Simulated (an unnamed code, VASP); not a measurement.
**One calculation of TiS2, two programs**

The input POSCAR:

```
TiS2
1.0
    3.4109097408      0.0000000000      0.0000000000
   -1.7054548704      2.9539344856      0.0000000000
    0.0000000000      0.0000000000      5.7407038262
Ti S
1 2
Direct
    0.0000000000      0.0000000000      0.0000000000
    0.3333333333      0.6666666667      0.2448343712
    0.6666666667      0.3333333333      0.7551656288
```

Contents of INCAR.step1:

```
SYSTEM = TiS2
PREC = Accurate
ENCUT = 400
EDIFF = 1E-5
ISMEAR = 0
SIGMA = 0.01
LREAL = .FALSE.
LASPH = .TRUE.
NELM = 120
ALGO = Normal
ISIF = 2
LWAVE = .TRUE.
LCHARG = .FALSE.
GGA = PE
NBANDS = 19
GGA_COMPAT = .FALSE.
```

INCAR.step2

```
SYSTEM = TiS2
PREC = Accurate
ENCUT = 400
EDIFF = 1E-6
ISMEAR = 0
SIGMA = 0.01
LREAL = .FALSE.
LASPH = .TRUE.
NELM = 120
ALGO = Normal
ISIF = 2
LWAVE = .FALSE.
LCHARG = .FALSE.
GGA = PE
LHFCALC = .TRUE.
AEXX = 0.25
PRECFOCK = Normal
ISTART = 1
NBANDS = 19
GGA_COMPAT = .FALSE.
```

The input KPOINTS:

```
regular mesh
0
G
  6 6 4
  0 0 0
```

Input for the unnamed code:

```yaml
crystal:
  lattice:
    - [3.4109097408, 0.0, 0.0]
    - [-1.7054548704, 2.9539344856, 0.0]
    - [0.0, 0.0, 5.7407038262]
  atoms:
    - { symbol: Ti, position: [0.0, 0.0, 0.0] }
    - { symbol: S, position: [0.3333333333, 0.6666666667, 0.2448343712] }
    - { symbol: S, position: [0.6666666667, 0.3333333333, 0.7551656288] }
kpoints:
  mp_grid: { grid: [6, 6, 4] }
  band_path:
    path:
      - [0.0, 0.0, 0.0]
      - [0.5, 0.0, 0.0]
      - [0.3333333333, 0.3333333333, 0.0]
      - [0.0, 0.0, 0.5]
      - [0.5, 0.0, 0.5]
      - [0.3333333333, 0.3333333333, 0.5]
    npoints: 1
hamiltonian:
  xc: pbe0
scf:
  occupations: { method: fixed }
  n_extra_bands: 4
output:
  forces: true
  stress: true
  eigenvalues: true
  write_density: true
  write_potential: true
  elf: true
  volumetric_format: npy
```

Alike in both runs: task single point; functional PBE0; k mesh 6 × 6 × 4; no spin polarisation.

|  | VASP | unnamed code |
| --- | --- | --- |
| version | VASP 6.6.1 | unnamed code |
| potentials or method | VASP PAW PBE potentials, release 64 (Ti_sv, S) | plane waves, PAW |
| plane-wave cutoff (eV) | 400 | 420 |
| occupations | gaussian, width 0.01 eV | fixed |
| valence electrons in the cell | 24 | 24 |

```tsv
	VASP	unnamed code	unnamed code less VASP
gap on the k mesh at the Fermi level (eV)	1.27	1.25	-0.017
pressure (GPa)	-0.6	-0.1	+0.45
traceless stress, the component that is largest in VASP (GPa)	0.29	0.23	-0.062
rms of the force components (eV/Å)	0.115	0.117	+0.0026
```

Atom by atom the forces differ by 0.003 eV/Å (rms over components). The unnamed code's warnings: metallic iterate, metallic semilocal start, stress exchange threshold loose, stress scf threshold loose.

How long it took:

|  | unnamed code | VASP |
| --- | --- | --- |
| wall time | 45 s | not given |
| run on | 2 threads | 1 core |
| processor | not recorded | Intel Xeon Platinum 8375C (Ice Lake) |
| launch command | `dft run input.yaml --threads 2 --pin off --max-ram 2211MiB --backend cpu --events-out ev --progress --plain --runs-dir out` | `mpirun -np 1 vasp_std > vasp.out` |

Each time is that of a single run on a shared host, so it is rough. A time includes anything else that the run computed. The unnamed code was a development build. These times show the scale of the cost.
